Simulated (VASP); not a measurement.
# BaO (Fm-3m) in VASP: single point with PBEsol

Aim: the single point of BaO with PBEsol.

Program: VASP 6.6.1. These are calculated values, not measurements. Logs are shortened: lines on timing, memory, paths and dates and some standing lists are left out, and cuts for length are marked.

## (1) The cell of the first run

It takes space group Fm-3m (No. 225, cubic). The conventional cell has a = 5.490 Å, b = 5.490 Å, c = 5.490 Å, α = 90.00°, β = 90.00°, γ = 90.00°. Ba (site symmetry m-3m) has 6 O at 2.75 Å within 3.6 Å. O (site symmetry m-3m) has 6 Ba at 2.75 Å within 3.6 Å.

## (2) Single point, PBEsol

File INCAR:

```
PREC = Accurate
ENCUT = 1340
EDIFF = 1E-6
ISMEAR = 0
SIGMA = 0.02
LREAL = F
LASPH = T
NELM = 120
ALGO = Normal
ISIF = 2
LWAVE = F
LCHARG = F
GGA = PS
NBANDS = 15
GGA_COMPAT = F
```

File KPOINTS:

```
Automatic mesh
0
Gamma
  8 8 8
```

File POSCAR:

```
BaO
1.0
    0.0000000000      2.7450539201      2.7450539201
    2.7450539201      0.0000000000      2.7450539201
    2.7450539201      2.7450539201      0.0000000000
Ba O
1 1
Direct
    0.0000000000      0.0000000000      0.0000000000
    0.5000000000      0.5000000000      0.5000000000
```

Potentials or basis: VASP PAW PBE potentials, release 64 (Ba_sv, O_h).

Run with:

```bash
$ cat potpaw_PBE.64/Ba_sv/POTCAR potpaw_PBE.64/O_h/POTCAR > POTCAR
$ mpirun -np 1 vasp_std > vasp.out
```

OUTCAR:

```text
PREC = Accurate
   ENCUT = 1340
   EDIFF = 1E-6
   ISMEAR = 0
   LREAL = F
   LASPH = T
   NELM = 120
   ISIF = 2
   GGA = PS

 ion  position               nearest neighbor table
   1  0.000  0.000  0.000-   2 2.75   2 2.75   2 2.75   2 2.75   2 2.75   2 2.75
   2  0.500  0.500  0.500-   1 2.75   1 2.75   1 2.75   1 2.75   1 2.75   1 2.75

  LATTYP: Found a face centered cubic cell.
 ALAT       =     5.4901078402

  Lattice vectors:

 A1 = (   0.0000000000,   2.7450539201,   2.7450539201)
 A2 = (   2.7450539201,   0.0000000000,   2.7450539201)
 A3 = (   2.7450539201,   2.7450539201,   0.0000000000)

Analysis of symmetry for initial positions (statically):
=====================================================================
 Subroutine PRICEL returns:
 Original cell was already a primitive cell.

 Routine SETGRP: Setting up the symmetry group for a
 face centered cubic supercell.

 Subroutine GETGRP returns: Found 48 space group operations
 (whereof 48 operations were pure point group operations)
 out of a pool of 48 trial point group operations.

The static configuration has the point symmetry O_h .

Analysis of symmetry for dynamics (positions and initial velocities):
=====================================================================
 Subroutine PRICEL returns:
 Original cell was already a primitive cell.

 Routine SETGRP: Setting up the symmetry group for a
 face centered cubic supercell.

 Subroutine GETGRP returns: Found 48 space group operations
 (whereof 48 operations were pure point group operations)
 out of a pool of 48 trial point group operations.

The dynamic configuration has the point symmetry O_h .

 Subroutine INISYM returns: Found 48 space group operations
 (whereof 48 operations are pure point group operations),
 and found     1 'primitive' translations

----------------------------------------------------------------------------------------

                                     Primitive cell

  volume of cell :      41.3697

  direct lattice vectors                    reciprocal lattice vectors
     0.000000000  2.745053920  2.745053920    -0.182145785  0.182145785  0.182145785
     2.745053920  0.000000000  2.745053920     0.182145785 -0.182145785  0.182145785
     2.745053920  2.745053920  0.000000000     0.182145785  0.182145785 -0.182145785

  length of vectors
     3.882092483  3.882092483  3.882092483     0.315485753  0.315485753  0.315485753

  position of ions in fractional coordinates (direct lattice)
     0.000000000  0.000000000  0.000000000
     0.500000000  0.500000000  0.500000000

  ion indices of the primitive-cell ions
   primitive index   ion index
                 1           1
                 2           2

----------------------------------------------------------------------------------------

 KPOINTS: Automatic mesh

Automatic generation of k-mesh.
 Grid dimensions read from file:
 generate k-points for:    8    8    8

 Generating k-lattice:

  Cartesian coordinates                     Fractional coordinates (reciprocal lattice)
    -0.022768223  0.022768223  0.022768223     0.125000000  0.000000000  0.000000000
     0.022768223 -0.022768223  0.022768223     0.000000000  0.125000000  0.000000000
     0.022768223  0.022768223 -0.022768223     0.000000000  0.000000000  0.125000000

  Length of vectors
     0.039435719  0.039435719  0.039435719

  Shift w.r.t. Gamma in fractional coordinates (k-lattice)
     0.000000000  0.000000000  0.000000000

 Subroutine IBZKPT returns following result:
 ===========================================

 Found     29 irreducible k-points:

 Following reciprocal coordinates:
            Coordinates               Weight
  0.000000  0.000000  0.000000      1.000000
  0.125000  0.000000  0.000000      8.000000
  0.250000  0.000000  0.000000      8.000000
  0.375000  0.000000  0.000000      8.000000
  0.500000  0.000000  0.000000      4.000000
  0.125000  0.125000  0.000000      6.000000
[... 16 lines left out ...]
  0.500000  0.250000  0.125000     48.000000
 -0.375000  0.250000  0.125000     24.000000
 [... further k-points ...]
   k-points           NKPTS =     29   k-points in BZ     NKDIM =     29   number of bands    NBANDS=     15
   number of dos      NEDOS =    301   number of ions     NIONS =      2
   total plane-waves  NPLWV = 110592
   dimension x,y,z NGX =    48 NGY =   48 NGZ =   48
   dimension x,y,z NGXF=    96 NGYF=   96 NGZF=   96
   ions per type =               1   1
   NGX,Y,Z   is equivalent  to a cutoff of  20.56, 20.56, 20.56 a.u.
   NGXF,Y,Z  is equivalent  to a cutoff of  41.11, 41.11, 41.11 a.u.
 SYSTEM =  unknown system
   PREC   = accura    normal or accurate (medium, high low for compatibility)
   ISTART =      0    job   : 0-new  1-cont  2-samecut
   ICHARG =      2    charge: 1-file 2-atom 10-const
   ISPIN  =      1    spin polarized calculation?
   LNONCOLLINEAR =      F non collinear calculations
   LSORBIT =      F    spin-orbit coupling
   LASPH  =      T    aspherical Exc in radial PAW
   ENCUT  = 1340.0 eV  98.49 Ry    9.92 a.u.  11.59 11.59 11.59*2*pi/ulx,y,z
   NELM   =    120;   NELMIN=  2; NELMDL= -5     # of ELM steps
   EDIFF  = 0.1E-05   stopping-criterion for ELM
   LREAL  =      F    real-space projection
   EDIFFG = 0.1E-04   stopping-criterion for IOM
   NSW    =      0    number of steps for IOM
   IBRION =     -1    ionic relax: 0-MD 1-quasi-New 2-CG
   NFREE  =      0    steps in history (QN), initial steepest desc. (CG)
   ISIF   =      2    stress and relaxation
   ISYM   =      2    0-nonsym 1-usesym 2-fastsym
   POTIM  = 0.5000    time-step for ionic-motion
   TEBEG  =    0.0;   TEEND  =   0.0 temperature during run
   PSTRESS=    0.0 pullay stress
   NELECT =      16.0000    total number of electrons
   NUPDOWN=      -1.0000    fix difference up-down
   EMIN   =  10.00;   EMAX   =-10.00  energy-range for DOS
   EFERMI =   0.00;   METHOD = LEGACY
   ISMEAR =     0;   SIGMA  =   0.02  broadening in eV -4-tet -1-fermi 0-gaus
   EFERMI_NEDOS =   21; number of points for ismear=-14 and -15
   IALGO  =     38    algorithm
   IMIX   =      4    mixing-type and parameters
     AMIX     =   0.40;   BMIX     =  1.00
     AMIX_MAG =   1.60;   BMIX_MAG =  1.00
  volume/ion in A,a.u.               =      20.68       139.59
  Fermi-wavevector in a.u.,A,eV,Ry     =   1.192762  2.253994 19.356766  1.422682
  Thomas-Fermi vector in A             =   2.328793
   LORBIT       =      0    0 simple, 1 ext, 2 COOP (PROOUT), +10 PAW based schemes
   GGA     = PS    functional components
   LHFCALC =     F    Hartree Fock is set to
   AEXX    =    0.0000 exact exchange contribution
   IVDW    =     0    specifies the selected vdW correction
   LEPSILON=     F    determine dielectric tensor
   LRPA    =     F    only Hartree local field effects (RPA)
 non-spin polarized calculation
 Gauss-broadening in eV      SIGMA  =   0.02
  energy-cutoff  :     1340.00
  volume of cell :       41.37
 maximum number of plane-waves:      4645
 NGX is ok and might be reduce to    48

 number of electron      16.0000000 magnetization

 Free energy of the ion-electron system (eV)
  ---------------------------------------------------
  ext. energy  EPLUGINS =         0.00000000
  ---------------------------------------------------
  free energy    TOTEN  =       -12.39929227 eV

  energy without entropy =      -12.39929227  energy(sigma->0) =      -12.39929227

 E-fermi :   2.2327     XC(G=0):  -9.9810

 val. band max:        2.0829969537   @ k =   0.5000   0.5000   0.0000
 cond. band min:       3.8540991822   @ k =   0.5000   0.5000   0.0000
 fundamental gap:      1.7711022286
 Fermi energy:         2.2326779583

 k-point     1 :       0.0000    0.0000    0.0000
  band No.  band energies     occupation
      1     -23.7682      2.00000
      2     -12.9272      2.00000
      3      -8.2027      2.00000
      4      -8.2027      2.00000
      5      -8.2027      2.00000
      6       1.6562      2.00000
      7       1.6562      2.00000
      8       1.6562      2.00000
      9       5.5591      0.00000
     10       6.6949      0.00000
     11       6.6949      0.00000
     12       6.6949      0.00000
     13       9.0513      0.00000
     14       9.0513      0.00000
     15      11.8505      0.00000

 k-point     2 :       0.1250    0.0000    0.0000
  band No.  band energies     occupation
      1     -23.7270      2.00000
      2     -13.0462      2.00000
      3      -8.2409      2.00000
      4      -8.2223      2.00000
      5      -8.2223      2.00000
      6       1.3000      2.00000
      7       1.4423      2.00000
      8       1.4423      2.00000
      9       6.2131      0.00000
     10       6.5690      0.00000
     11       6.9970      0.00000
     12       6.9970      0.00000
     13       9.4731      0.00000
     14       9.4731      0.00000
     15      12.8574      0.00000

 k-point     3 :       0.2500    0.0000    0.0000
  band No.  band energies     occupation
      1     -23.6250      2.00000
      2     -13.3342      2.00000
      3      -8.3261      2.00000
      4      -8.2684      2.00000
      5      -8.2684      2.00000
      6       0.6393      2.00000
      7       0.9888      2.00000
      8       0.9888      2.00000
      9       6.4570      0.00000
     10       7.8167      0.00000
     11       7.8167      0.00000
     12       7.8554      0.00000
     13      10.5139      0.00000
     14      10.5139      0.00000
     15      15.0351      0.00000
[... 343 lines left out ...]
 k-point    23 :       0.5000    0.2500    0.1250
  band No.  band energies     occupation
      1     -23.4675      2.00000
      2     -13.5077      2.00000
      3      -8.8758      2.00000
      4      -8.7263      2.00000
      5      -8.3284      2.00000
      6       0.5131      2.00000
      7       0.7846      2.00000
      8       1.4572      2.00000
      9       6.1068      0.00000
     10       8.0565      0.00000
     11       9.5206      0.00000
     12       9.6552      0.00000
     13      11.7470      0.00000
     14      13.2097      0.00000
     15      14.9284      0.00000

 k-point    24 :      -0.3750    0.2500    0.1250
  band No.  band energies     occupation
      1     -23.4320      2.00000
      2     -13.5626      2.00000
      3      -8.8961      2.00000
      4      -8.8912      2.00000
      5      -8.3177      2.00000
      6       0.3985      2.00000
      7       1.0648      2.00000
      8       1.1293      2.00000
      9       6.8679      0.00000
     10       7.4844      0.00000
     11      10.0277      0.00000
     12      10.0463      0.00000
     13      12.3439      0.00000
     14      13.9551      0.00000
     15      14.3030      0.00000

 [... further k-points ...]

------------------------ aborting loop because EDIFF is reached ----------------------------------------

  FORCE on cell =-STRESS in cart. coord.  units (eV):
  Direction    XX          YY          ZZ          XY          YZ          ZX
  --------------------------------------------------------------------------------------
  -------------------------------------------------------------------------------------
  Total        0.4801444      0.4801444      0.4801444      0.0000000      0.0000000      0.0000000
  in kB       18.5951558     18.5951558     18.5951558      0.0000000      0.0000000      0.0000000
  external PRESSURE =      18.5951558 kB  Pullay stress =       0.0000000 kB

 VOLUME and BASIS-vectors are now :
 -----------------------------------------------------------------------------
  energy-cutoff  :     1340.00
  volume of cell :       41.37
      direct lattice vectors                 reciprocal lattice vectors
     0.000000000  2.745053920  2.745053920    -0.182145785  0.182145785  0.182145785
     2.745053920  0.000000000  2.745053920     0.182145785 -0.182145785  0.182145785
     2.745053920  2.745053920  0.000000000     0.182145785  0.182145785 -0.182145785

 POSITION                                       TOTAL-FORCE (eV/Angst)
 -----------------------------------------------------------------------------------
      0.00000      0.00000      0.00000        -0.000000      0.000000     -0.000000
      2.74505      2.74505      2.74505         0.000000     -0.000000      0.000000
 -----------------------------------------------------------------------------------
    total drift:                               -0.000000     -0.000000     -0.000000

  FREE ENERGIE OF THE ION-ELECTRON SYSTEM (eV)
  ---------------------------------------------------
  free  energy   TOTEN  =       -12.3992922743 eV

  energy  without entropy=      -12.3992922743  energy(sigma->0) =      -12.39929227
```

It took 51 s on 1 thread of AMD EPYC 9R45 (Zen 5), shared host; peak memory 0.32 GiB.

What came out:

```
Free energy            : -12.3993 eV
Pressure               : 1.9 GPa
Band gap on the k mesh : 1.77 eV
```

Caveat: the PAW data sets were made with another functional, which shifts forces and pressure a little; spin-orbit coupling is left out, which moves the levels of the heavy elements.
